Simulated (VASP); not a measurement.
Wanted: the native input for a VASP 6.6.1 run.

```yaml
Task: relaxation of cell and atoms
Functional: PBE
Potentials_or_basis: VASP PAW PBE potentials, release 64 (Sc_sv, Ti_sv, N)
Cutoff: 600 eV
k_mesh: 4 × 4 × 2
Occupations: gaussian, width 0.15 eV
Spin: collinear spin
Starting_moments: "[0.0, 0.0, 1.0, 0.0, 0.0, 0.0] μB"
Dipole_correction: no
Further_INCAR_settings: ALGO = Normal; EDIFF = 1e-07; IBRION = 2; EDIFFG = -0.08; NSW = 36; ISIF = 3
```

The structure of Sc2TiN3 lies in POSCAR:

```
Sc2TiN3
1.0
    3.7282295600      0.0000000000      0.0000000000
   -1.8641147800      3.2287415100      0.0000000000
    0.0000000000      0.0000000000      7.7226932600
Sc Ti N
2 1 3
Direct
    0.0000000000      0.0000000000      0.8222796000
    0.0000000000      0.0000000000      0.1777204000
    0.0000000000      0.0000000000      0.5000000000
    0.0000000000      0.0000000000      0.0000000000
    0.3333333300      0.6666666700      0.5000000000
    0.6666666700      0.3333333300      0.5000000000
```

The cell was generated, and may not be a known phase.

The input as run:

INCAR

```
SYSTEM = Sc2TiN3
PREC = Accurate
ENCUT = 600
EDIFF = 1E-7
ISMEAR = 0
SIGMA = 0.15
LREAL = .False.
LASPH = .True.
NELM = 200
ALGO = Normal
ISIF = 3
LWAVE = .False.
LCHARG = .False.
ISPIN = 2
MAGMOM = 0 0 1 0 0 0
LORBIT = 11
LMAXMIX = 4
GGA = PE
IBRION = 2
NSW = 36
EDIFFG = -0.08
GGA_COMPAT = .False.
NELMIN = 4
```

KPOINTS

```
Automatic mesh
0
Gamma
  4 4 2
  0 0 0
```

Potentials or basis: VASP PAW PBE potentials, release 64 (Sc_sv, Ti_sv, N).

The run is started by

```console
$ cat potpaw_PBE.64/Sc_sv/POTCAR potpaw_PBE.64/Ti_sv/POTCAR potpaw_PBE.64/N/POTCAR > POTCAR
$ mpirun -np 1 vasp_std > vasp.out
```

It gave:

```yaml
Relaxed_volume: 18.75 Å³/atom
Relaxed_cell: a = 3.645 Å, b = 3.645 Å, c = 9.774 Å, α = 90.00°, β = 90.00°, γ = 120.00°
Space_group_after_relaxing_to_0.1_Å: P6/mmm (No. 191)
Pressure_after_relaxing: -0.1 GPa
Largest_force_after_relaxing: 0.058 eV/Å
Net_moment: 0.00 μB per cell
Valence_electrons_inside_the_program's_atomic_spheres: Sc 9.61; Ti 10.31; N 3.71, 3.53 (each value once)
```

Caveat: the k points lie up to 0.50 Å⁻¹ apart in the final cell; the volume moved by over 15 % at a fixed basis, so the end points are rough; the relaxation stopped at a loose force limit of 0.08 eV/Å, so its end isn't a converged minimum.

It took 31 min on 1 thread of Oxide Virtual Turin-like Processor, on a shared host, peak memory 0.28 GiB.
